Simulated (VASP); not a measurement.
Wanted: the native input for a VASP 6.6.1 run.

- Task: single point
- Functional: PBE
- Potentials or basis: VASP PAW PBE potentials, release 64 (Si, Mo_sv)
- Cutoff: 520 eV
- k mesh: 18 × 18 × 18
- Occupations: gaussian, width 0.1 eV
- Spin: no spin polarisation
- Dipole correction: no
- Further INCAR settings: ALGO = Normal; EDIFF = 1e-06; NBANDS = 18

The structure of Si2Mo lies in POSCAR:

```
Si2Mo
1.0
   -1.6084236815      1.6084236815      3.9365100056
    1.6084236815     -1.6084236815      3.9365100056
    1.6084236815      1.6084236815     -3.9365100056
Si Mo
2 1
Direct
    0.3350991396      0.3350991396      0.0000000000
    0.6649008604      0.6649008604      0.0000000000
    0.0000000000      0.0000000000      0.0000000000
```

These files were run (other wordings do the same):

INCAR

```
SYSTEM = Si2Mo
ALGO = Normal ; EDIFF = 1E-6
ENCUT = 520 ; GGA = PE
ISIF = 2 ; ISMEAR = 0
LASPH = .True. ; LCHARG = .True.
LELF = .True. ; LREAL = .False.
LVHAR = .True. ; LWAVE = .False.
NBANDS = 18 ; NELM = 80
PREC = Accurate ; SIGMA = 0.1
```

KPOINTS

```
k-points
0
Gamma
  18 18 18
  0 0 0
```

Potentials or basis: VASP PAW PBE potentials, release 64 (Si, Mo_sv).

Run with:

```sh
$ cat potpaw_PBE.64/Si/POTCAR potpaw_PBE.64/Mo_sv/POTCAR > POTCAR
$ mpirun -np 1 vasp_std > vasp.out
```

Results of the run:

- Pressure: 0.2 GPa
- Largest force: 0.004 eV/Å
- Band gap on the k mesh: zero (bands 11 and 12 overlap by 0.94 eV)

Run time: 2.8 min on 1 thread of Intel(R) Xeon(R) 6975P-C (Granite Rapids) (shared host), peak memory 0.46 GiB.
